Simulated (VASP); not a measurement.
Write the native input for VASP 6.6.1 that does the following.

* Task: single point
* Functional: PBE
* Dispersion: D3(BJ)
* Potentials or basis: VASP PAW PBE potentials, release 64 (Ga_d, N)
* Cutoff: 520 eV
* k mesh: 12 × 12 × 1
* Occupations: gaussian, width 0.02 eV
* Spin: no spin polarisation
* Dipole correction: yes
* Further INCAR settings: ALGO = Normal; EDIFF = 1e-06; NBANDS = 16; NELMDL = -8

The structure of GaN lies in POSCAR:

```
GaN
1.0
    3.2750000000      0.0000000000      0.0000000000
   -1.6375000000      2.8362331974      0.0000000000
    0.0000000000      0.0000000000     28.0000000000
Ga N
1 1
Direct
    0.3333333333      0.6666666667      0.5178571429
    0.6666666667      0.3333333333      0.4821428571
```

One way to write it, as run:

INCAR

```
ALGO     = Normal         # electronic algorithm
DIPOL    = 0.5 0.5 0.500
EDIFF    = 1E-6           # SCF threshold, eV
ENCUT    = 520            # plane-wave cutoff, eV
GGA      = PE             # functional
GGA_COMPAT= False        
IDIPOL   = 3            
ISIF     = 2              # what is computed and relaxed
ISMEAR   = 0              # smearing method
IVDW     = 12             # dispersion correction
LASPH    = True           # aspherical terms in the spheres
LCHARG   = True           # write CHGCAR
LDIPOL   = True         
LELF     = True           # ELF
LREAL    = False          # projectors in reciprocal space
LVACPOTAV= True         
LVHAR    = True         
LWAVE    = False          # write WAVECAR
NBANDS   = 16             # bands
NELM     = 120            # most SCF steps
NELMDL   = -8           
PREC     = Accurate       # precision mode
SIGMA    = 0.02           # smearing width, eV
```

KPOINTS

```
k-points
0
Gamma
  12 12 1
```

Potentials or basis: VASP PAW PBE potentials, release 64 (Ga_d, N).

The run is started by

```bash
$ cat potpaw_PBE.64/Ga_d/POTCAR potpaw_PBE.64/N/POTCAR > POTCAR
$ mpirun -np 1 vasp_std > vasp.out
```

Results of the run:

The largest force is 4.974 eV/Å, the band gap on the k mesh is 0.09 eV and the dispersion energy per atom is -0.083 eV.

Caveat: semilocal functionals underestimate gaps, and a narrow one can read as zero.

Run time: 3 min on 1 thread of Intel Xeon 8481C, with other jobs on the host, peak memory 0.37 GiB.
